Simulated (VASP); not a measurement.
# Li2O (Fm-3m) in VASP: G0W0 quasiparticle levels with HSE06

Aim: the G0W0 quasiparticle levels of Li2O with HSE06.

All numbers are computed with VASP 6.6.1; they aren't measurements. Logs are shortened: lines on timing, memory, paths and dates and some standing lists are left out, and cuts for length are marked.

## Step 1: The cell of the first run

The structure is cubic, space group Fm-3m (No. 225). Conventional cell: a = 4.573 Å, b = 4.573 Å, c = 4.573 Å, α = 90.00°, β = 90.00°, γ = 90.00°. Within 2.6 Å of Li (site symmetry -43m) lie 4 O at 1.98 Å and 6 Li at 2.29 Å. O (site symmetry m-3m) has 8 Li at 1.98 Å within 2.6 Å.

## Step 2: G0W0 quasiparticle levels, HSE06

POSCAR reads:

```
Li2O
1.0
    0.0000000000      2.2863690217      2.2863690217
    2.2863690217      0.0000000000      2.2863690217
    2.2863690217      2.2863690217      0.0000000000
Li O
2 1
Direct
    0.2500000000      0.2500000000      0.2500000000
    0.7500000000      0.7500000000      0.7500000000
    0.0000000000      0.0000000000      0.0000000000
```

INCAR.step1 reads:

```
SYSTEM = Li2O
PREC = Accurate
ENCUT = 500
EDIFF = 1E-5
ISMEAR = 0
SIGMA = 0.02
LREAL = .False.
LASPH = .True.
NELM = 80
ALGO = Normal
ISIF = 2
LWAVE = .True.
LCHARG = .False.
GGA = PE
```

INCAR.step2 reads:

```
SYSTEM = Li2O
PREC = Accurate
ENCUT = 500
EDIFF = 1E-8
ISMEAR = 0
SIGMA = 0.01
LREAL = .False.
LASPH = .True.
NELM = 80
ALGO = Normal
LWAVE = .True.
LCHARG = .False.
GGA = PE
LHFCALC = .True.
HFSCREEN = 0.2
PRECFOCK = Fast
ISTART = 1
```

INCAR.step3 reads:

```
SYSTEM = Li2O
PREC = Accurate
ENCUT = 500
EDIFF = 1E-8
ISMEAR = 0
SIGMA = 0.01
LREAL = .False.
LASPH = .True.
NELM = 1
ALGO = Exact
LWAVE = .True.
LCHARG = .False.
GGA = PE
LHFCALC = .True.
HFSCREEN = 0.2
PRECFOCK = Fast
ISTART = 1
NBANDS = 35
LOPTICS = .True.
```

INCAR.step4 reads:

```
SYSTEM = Li2O
PREC = Accurate
ENCUT = 500
EDIFF = 1E-8
ISMEAR = 0
SIGMA = 0.01
LREAL = .False.
LASPH = .True.
ALGO = EVGW0
LWAVE = .False.
LCHARG = .False.
GGA = PE
LHFCALC = .True.
HFSCREEN = 0.2
PRECFOCK = Fast
ISTART = 1
NELMGW = 1
NBANDS = 35
ENCUTGW = 150.0
NOMEGA = 48
NBANDSGW = 12
```

KPOINTS reads:

```
regular mesh
0
Gamma
  6 6 6
  0 0 0
```

Potentials or basis: VASP PAW PBE potentials, release 64 (Li_GW, O_GW).

The run is started by

```bash
$ cat potpaw_PBE.64/Li_GW/POTCAR potpaw_PBE.64/O_GW/POTCAR > POTCAR
$ cp INCAR.step1 INCAR
$ mpirun -np 1 vasp_std > vasp.out
$ cp INCAR.step2 INCAR
$ mpirun -np 1 vasp_std > vasp.out
$ cp INCAR.step3 INCAR
$ mpirun -np 1 vasp_std > vasp.out
$ cp INCAR.step4 INCAR
$ mpirun -np 1 vasp_std > vasp.out
```

OUTCAR:

```text
SYSTEM = Li2O
   PREC = Accurate
   ENCUT = 500
   EDIFF = 1E-8
   ISMEAR = 0
   LREAL = .False.
   LASPH = .True.
   GGA = PE
   LHFCALC = .True.
   HFSCREEN = 0.2
   PRECFOCK = Fast
   ISTART = 1
   NELMGW = 1
   ENCUTGW = 150.0

 ion  position               nearest neighbor table
   1  0.250  0.250  0.250-   3 1.98   3 1.98   3 1.98   3 1.98   2 2.29   2 2.29   2 2.29   2 2.29
                             2 2.29   2 2.29
   2  0.750  0.750  0.750-   3 1.98   3 1.98   3 1.98   3 1.98   1 2.29   1 2.29   1 2.29   1 2.29
                             1 2.29   1 2.29
   3  0.000  0.000  0.000-   2 1.98   2 1.98   2 1.98   1 1.98   1 1.98   1 1.98   2 1.98   1 1.98

  LATTYP: Found a face centered cubic cell.
 ALAT       =     4.5727380434

  Lattice vectors:

 A1 = (   0.0000000000,   2.2863690217,   2.2863690217)
 A2 = (   2.2863690217,   0.0000000000,   2.2863690217)
 A3 = (   2.2863690217,   2.2863690217,   0.0000000000)

Analysis of symmetry for initial positions (statically):
=====================================================================
 Subroutine PRICEL returns:
 Original cell was already a primitive cell.

 Routine SETGRP: Setting up the symmetry group for a
 face centered cubic supercell.

 Subroutine GETGRP returns: Found 48 space group operations
 (whereof 48 operations were pure point group operations)
 out of a pool of 48 trial point group operations.

The static configuration has the point symmetry O_h .

Analysis of symmetry for dynamics (positions and initial velocities):
=====================================================================
 Subroutine PRICEL returns:
 Original cell was already a primitive cell.

 Routine SETGRP: Setting up the symmetry group for a
 face centered cubic supercell.

 Subroutine GETGRP returns: Found 48 space group operations
 (whereof 48 operations were pure point group operations)
 out of a pool of 48 trial point group operations.

The dynamic configuration has the point symmetry O_h .

 Subroutine INISYM returns: Found 48 space group operations
[... 87 lines left out ...]
   LASPH  =      T    aspherical Exc in radial PAW
   ENCUT  =  500.0 eV  36.75 Ry    6.06 a.u.   5.90  5.90  5.90*2*pi/ulx,y,z
   NELM   =     60;   NELMIN=  2; NELMDL=  0     # of ELM steps
   EDIFF  = 0.1E-07   stopping-criterion for ELM
   LREAL  =      F    real-space projection
   EDIFFG = 0.1E-06   stopping-criterion for IOM
   NSW    =      0    number of steps for IOM
   IBRION =     -1    ionic relax: 0-MD 1-quasi-New 2-CG
   NFREE  =      0    steps in history (QN), initial steepest desc. (CG)
   ISIF   =      0    stress and relaxation
   ISYM   =      3    0-nonsym 1-usesym 2-fastsym
   POTIM  = 0.5000    time-step for ionic-motion
   TEBEG  =    0.0;   TEEND  =   0.0 temperature during run
   PSTRESS=    0.0 pullay stress
   NELECT =       8.0000    total number of electrons
   NUPDOWN=      -1.0000    fix difference up-down
   EMIN   =  10.00;   EMAX   =-10.00  energy-range for DOS
   EFERMI =   0.00;   METHOD = LEGACY
   ISMEAR =     0;   SIGMA  =   0.01  broadening in eV -4-tet -1-fermi 0-gaus
   EFERMI_NEDOS =   21; number of points for ismear=-14 and -15
   IALGO  =     38    algorithm
   IMIX   =      1    mixing-type and parameters
     AMIX     =   0.40;   BMIX     =  1.00
     AMIX_MAG =   1.60;   BMIX_MAG =  1.00
  volume/ion in A,a.u.               =       7.97        53.77
  Fermi-wavevector in a.u.,A,eV,Ry     =   1.136620  2.147900 17.577425  1.291904
  Thomas-Fermi vector in A             =   2.273325
   LORBIT       =      0    0 simple, 1 ext, 2 COOP (PROOUT), +10 PAW based schemes
   GGA     = PE    functional components
   LHFCALC =     T    Hartree Fock is set to
   PRECFOCK=fast      Normal, Fast or Accurate (Low or Medium for compatibility)
   ENCUT4O =  -1.0   cutoff for four orbital integrals eV
   NKREDX  =     1    reduce k-point grid by
   NKREDY  =     1    reduce k-point grid by
   NKREDZ  =     1    reduce k-point grid by
   AEXX    =    1.0000 exact exchange contribution
   HFSCREEN=    0.0000 screening length (either q_TF or 0.3 A-1)
   HFSCREENC=   0.2000 screening length for correlation (either q_TF or 0.3 A-1)
   ENCUTFOCK=  -1.0 apply spherical cutoff to Coloumb kernel
   IVDW    =     0    specifies the selected vdW correction
   LEPSILON=     F    determine dielectric tensor
   LRPA    =     F    only Hartree local field effects (RPA)
   LRPAFORCE           =     F    calculate RPA forces
   ENCUTGW             = 150.0    cutoff for response function in eV
   ENCUTGWSOFT         = 120.0    soft cutoff for Coulomb kernel in GW response function in eV
   ENCUTLF             =  -1.0    cutoff for local field effects
   NELMGW              =     1    number of iterations in solving QP/BSE equation
   NELMHF              =     1    number of iterations in the inner HF iteration
   NKREDLFX            =     1    NKREDLFY  =   1   NKREDLFZ  =   1
 non-spin polarized calculation
 Gauss-broadening in eV      SIGMA  =   0.01
  energy-cutoff  :      500.00
  volume of cell :       23.90
 maximum number of plane-waves:       620
  NGX = 14; NGY = 14; NGZ = 14
 maximum number of plane-waves:       113
 NGX is ok and might be reduce to    14

 QP shifts <psi_nk| G(iteration)W_0 |psi_nk>: iteration 1
 for sc-GW calculations column KS-energies equals QP-energies in previous step
 and V_xc(KS)=  KS-energies - (<T + V_ion + V_H > + <T+V_H+V_ion>^1  + <V_x>^1)

 k-point   1 :       0.0000    0.0000    0.0000
  band No.  KS-energies  QP-energies   sigma(KS)   V_xc(KS)     V^pw_x(r,r')   Z            occupation Imag(sigma)

      1     -20.4689     -21.0193     -22.5908     -21.8654     -30.6443       0.7588       2.0000       1.2338
      2      -3.4438      -3.8586     -20.8230     -20.3069     -24.6545       0.8036       2.0000       0.1378
      3      -3.4438      -3.8586     -20.8230     -20.3069     -24.6545       0.8036       2.0000       0.1378
      4      -3.4438      -3.8586     -20.8230     -20.3069     -24.6545       0.8036       2.0000       0.1378
      5       3.7481       4.7605      -7.6314      -8.8127      -4.6464       0.8570       0.0000      -0.0921
      6      10.6285      12.0154      -5.8691      -7.4745      -2.5233       0.8639       0.0000      -0.1031
      7      10.6285      12.0154      -5.8691      -7.4745      -2.5233       0.8639       0.0000      -0.1031
      8      10.6285      12.0154      -5.8691      -7.4745      -2.5233       0.8639       0.0000      -0.1031
      9      17.9613      18.7474      -5.4665      -6.4338      -1.2018       0.8126       0.0000      -0.4390
     10      17.9613      18.7474      -5.4665      -6.4338      -1.2018       0.8126       0.0000      -0.4390
     11      17.9613      18.7474      -5.4665      -6.4338      -1.2018       0.8126       0.0000      -0.4390
     12      20.2840      21.4675      -6.6739      -8.0781      -2.8333       0.8429       0.0000      -0.4109
[... 228 lines left out ...]
      1     -20.1081     -20.5706     -22.9979     -22.3962     -31.0869       0.7686       2.0000       1.1897
      2      -5.2962      -5.9529     -18.3657     -17.5435     -22.0494       0.7986       2.0000       0.1582
      3      -5.1673      -5.8601     -19.0837     -18.2112     -22.9488       0.7940       2.0000       0.1618
      4      -5.0298      -5.6671     -19.1284     -18.3276     -22.9543       0.7957       2.0000       0.1579
      5       4.7727       5.8492      -7.6524      -8.9117      -4.7748       0.8549       0.0000      -0.0923
      6      10.1986      11.5418      -7.5588      -9.1655      -3.9725       0.8360       0.0000      -0.1450
      7      12.9217      14.3780      -9.0637     -10.8531      -5.1973       0.8139       0.0000      -0.2138
      8      13.5890      15.0218      -9.5830     -11.3527      -5.6043       0.8096       0.0000      -0.2496
      9      15.7157      16.9610      -6.1511      -7.6275      -2.4450       0.8434       0.0000      -0.1742
     10      19.0494      20.3702      -5.9635      -7.5415      -2.0125       0.8370       0.0000      -0.2789
     11      21.3495      22.7710      -7.4163      -9.0774      -3.1198       0.8557       0.0000      -0.6610
     12      23.3522      25.1271      -5.9007      -7.9694      -2.0173       0.8580       0.0000      -0.3597
```

OUTCAR.step1:

```text
SYSTEM = Li2O
   PREC = Accurate
   ENCUT = 500
   EDIFF = 1E-5
   ISMEAR = 0
   LREAL = .False.
   LASPH = .True.
   NELM = 80
[... 390 lines left out ...]
      1.14318      1.14318      1.14318        -0.000000     -0.000000     -0.000000
      3.42955      3.42955      3.42955         0.000000      0.000000      0.000000
      0.00000      0.00000      0.00000        -0.000000     -0.000000     -0.000000
 -----------------------------------------------------------------------------------
    total drift:                                0.000000     -0.000000     -0.000000

  FREE ENERGIE OF THE ION-ELECTRON SYSTEM (eV)
  ---------------------------------------------------
  free  energy   TOTEN  =       -14.3025151609 eV

  energy  without entropy=      -14.3025151609  energy(sigma->0) =      -14.30251516
```

It took 43 min on 1 thread of Intel Xeon 8259CL, shared host; peak memory 0.49 GiB.

What came out:

- Quasiparticle gap: 8.01 eV
- Least direct quasiparticle gap: 8.62 eV
- Band gap of the starting levels on the mesh: 6.67 eV
- Least direct gap of the starting levels on the mesh: 7.19 eV

Caveat: the k points lie up to 0.40 Å⁻¹ apart; bands, screening cutoff and mesh are small and nothing is extrapolated, so the quasiparticle values aren't converged.
